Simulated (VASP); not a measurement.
Input of a VASP 6.6.1 run:

INCAR

```
SYSTEM = CaF2
PREC = Accurate ; ENCUT = 600
EDIFF = 1E-6 ; ISMEAR = 0
SIGMA = 0.01 ; LREAL = .False.
LASPH = .True. ; NELM = 120
ALGO = Normal ; ISIF = 2
LWAVE = .False. ; LCHARG = .False.
GGA = PE ; NBANDS = 19
GGA_COMPAT = .False.
```

File KPOINTS:

```
Automatic mesh
0
Gamma
  6 6 6
  0 0 0
```

Contents of POSCAR:

```
CaF2
1.0
    0.0000000000      2.7310000000      2.7310000000
    2.7310000000      0.0000000000      2.7310000000
    2.7310000000      2.7310000000      0.0000000000
Ca F
1 2
Direct
    0.0000000000      0.0000000000      0.0000000000
    0.7500000000      0.7500000000      0.7500000000
    0.2500000000      0.2500000000      0.2500000000
```

Potentials or basis: VASP PAW PBE potentials, release 64 (Ca_sv, F).

The run is started by

```bash
$ cat potpaw_PBE.64/Ca_sv/POTCAR potpaw_PBE.64/F/POTCAR > POTCAR
$ mpirun -np 1 vasp_std > vasp.out
```

**Question.** Estimate the pressure.

**Answer.** 2.4 GPa.

**Question.** Estimate the band gap on the k mesh.

**Answer.** 7.28 eV (least direct gap 7.54 eV).

A k mesh can miss the band edges. A hybrid or GW would open this gap; PBE tends to underestimate it.

The PBE single point behind this (3 atoms in its input) took 8.1 s of wall time on one MPI rank of Intel Xeon 6975P-C (Granite Rapids). The host was shared with other jobs, which can slow a run.
